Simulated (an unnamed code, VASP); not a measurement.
## BaF2: VASP beside the unnamed code

```
CELL_PARAMETERS angstrom
0.00000 3.10005 3.10005
3.10005 0.00000 3.10005
3.10005 3.10005 0.00000
ATOMIC_POSITIONS crystal
Ba 0.96371 0.96371 0.03629
F 0.25000 0.25000 0.25000
F 0.75000 0.75000 0.75000
```

Alike in both runs: task single point; functional PBE; k mesh 6 × 6 × 6; occupations gaussian, width 0.05 eV; no spin polarisation.

|  | VASP | unnamed code |
| --- | --- | --- |
| version | VASP 6.6.1 | unnamed code |
| potentials or method | VASP PAW PBE potentials, release 64 (Ba_sv, F_h), cutoff 1350 eV | scalar-relativistic, plane waves, PAW |
| valence electrons in the cell | 24 | 24 |

|  | VASP | unnamed code | unnamed code less VASP |
| --- | --- | --- | --- |
| gap on the k mesh at the Fermi level (eV) | 6.78 | 6.84 | +0.066 |
| least direct gap on the mesh (eV) | 6.85 | 6.93 | +0.076 |
| pressure (GPa) | 3.4 | 2.4 | -1.06 |
| traceless stress, the component that is largest in VASP (GPa) | -0.54 | -0.43 | +0.116 |
| rms of the force components (eV/Å) | 0.371 | 0.315 | -0.0557 |

Atom by atom the forces differ by 0.056 eV/Å (rms over components). The functional is the same, so the differences come from potentials, cutoffs and numerics.

Spin-orbit coupling is off throughout.

How long it took:

|  | VASP | unnamed code |
| --- | --- | --- |
| wall time | not given | 3.7 s |
| run on | 1 core | 1 thread |
| processor | Intel Xeon Platinum 8259CL (Skylake/Cascade Lake) | Arm Neoverse V2 |
| launch command | `mpirun -np 1 vasp_std > vasp.out` | `dft run input.yaml --threads 1 --pin off --max-ram 2560MiB --backend cpu --events-out ev --progress --plain --runs-dir out` |

Each run was timed once on a shared host, so it is rough. A run may also have computed things that aren't shown. The unnamed code was a development build. These times show the scale of the cost.
